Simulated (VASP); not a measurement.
A run of VASP 6.6.1 is set up as follows.

Contents of INCAR:

```
SYSTEM = Ru
PREC = Accurate
ENCUT = 520
EDIFF = 1E-6
ISMEAR = 0
SIGMA = 0.15
LREAL = .False.
LASPH = .True.
NELM = 60
ALGO = Fast
ISIF = 2
LWAVE = .False.
LCHARG = .False.
GGA = PE
NBANDS = 21
```

KPOINTS

```
regular mesh
0
Gamma
  24 24 14
  0 0 0
```

The input POSCAR:

```
Ru
1.0
    2.7200250909      0.0000000000      0.0000000000
   -1.3600125454      2.3556108276      0.0000000000
    0.0000000000      0.0000000000      4.2967694965
Ru
2
Direct
    0.3333333333      0.6666666667      0.2267267013
    0.6666666667      0.3333333333      0.7732732987
```

Potentials or basis: VASP PAW PBE potentials, release 64 (Ru_pv).

Command:

```sh
$ cat potpaw_PBE.64/Ru_pv/POTCAR > POTCAR
$ mpirun -np 1 vasp_std > vasp.out
```

Problem. What does it give for the pressure?

Solution. 7.2 GPa.

Problem. Predict the largest force.

Solution. 2.631 eV/Å.

Problem. Estimate the band gap on the k mesh.

Solution. Zero (bands 14 and 15 overlap by 2.72 eV).

Stress tensor (GPa, compression positive):
```
 4.08  0.00  0.00
 0.00  4.08  0.00
 0.00  0.00 13.49
```

Caveat: the cell differs from its parent crystal (atoms displaced along a vibrational mode); the stress differs along the axes, from 4 to 13 GPa; forces of over 1 eV/Å act on the atoms, so gaps and moduli don't describe the material at rest.

The PBE single point behind this (2 atoms in its input) took 3.5 min of wall time on one MPI rank of Intel Xeon Platinum 8488C (Sapphire Rapids). The host was shared, so the time is rough.
